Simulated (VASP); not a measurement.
Set up this calculation in VASP 6.6.1, as the native input.

```
Task                   : single point
Functional             : PBE
Potentials or basis    : VASP PAW PBE potentials, release 64 (Al, As)
Cutoff                 : 500 eV
k mesh                 : 4 × 4 × 4
Occupations            : gaussian, width 0.01 eV
Spin                   : no spin polarisation
Dipole correction      : no
Further INCAR settings : ALGO = Normal; EDIFF = 1e-06; NBANDS = 11
```

The structure of AlAs lies in POSCAR:

```
AlAs
1.0
    0.0000000000      2.8000000000      2.8000000000
    2.8000000000      0.0000000000      2.8000000000
    2.8000000000      2.8000000000      0.0000000000
Al As
1 1
Direct
    0.0000000000      0.0000000000      0.0000000000
    0.2500000000      0.2500000000      0.2500000000
```

The input as run:

INCAR

```
SYSTEM = AlAs
PREC = Accurate
ENCUT = 500
EDIFF = 1E-6
ISMEAR = 0
SIGMA = 0.01
LREAL = .FALSE.
LASPH = .TRUE.
NELM = 120
ALGO = Normal
ISIF = 2
LWAVE = .FALSE.
LCHARG = .FALSE.
GGA = PE
NBANDS = 11
GGA_COMPAT = .FALSE.
```

KPOINTS

```
regular mesh
0
G
  4 4 4
  0 0 0
```

Potentials or basis: VASP PAW PBE potentials, release 64 (Al, As).

The run is started by

```console
$ cat potpaw_PBE.64/Al/POTCAR potpaw_PBE.64/As/POTCAR > POTCAR
$ mpirun -np 1 vasp_std > vasp.out
```

Results of the run:

```json
{
  "Pressure": "5.9 GPa",
  "Band gap on the k mesh": "1.35 eV, indirect (least direct gap 2.32 eV)"
}
```

Caveat: the k points lie up to 0.49 Å⁻¹ apart.

Run time: 7.2 s on 1 thread of Intel Xeon 6975P-C (shared host), peak memory 0.16 GiB.
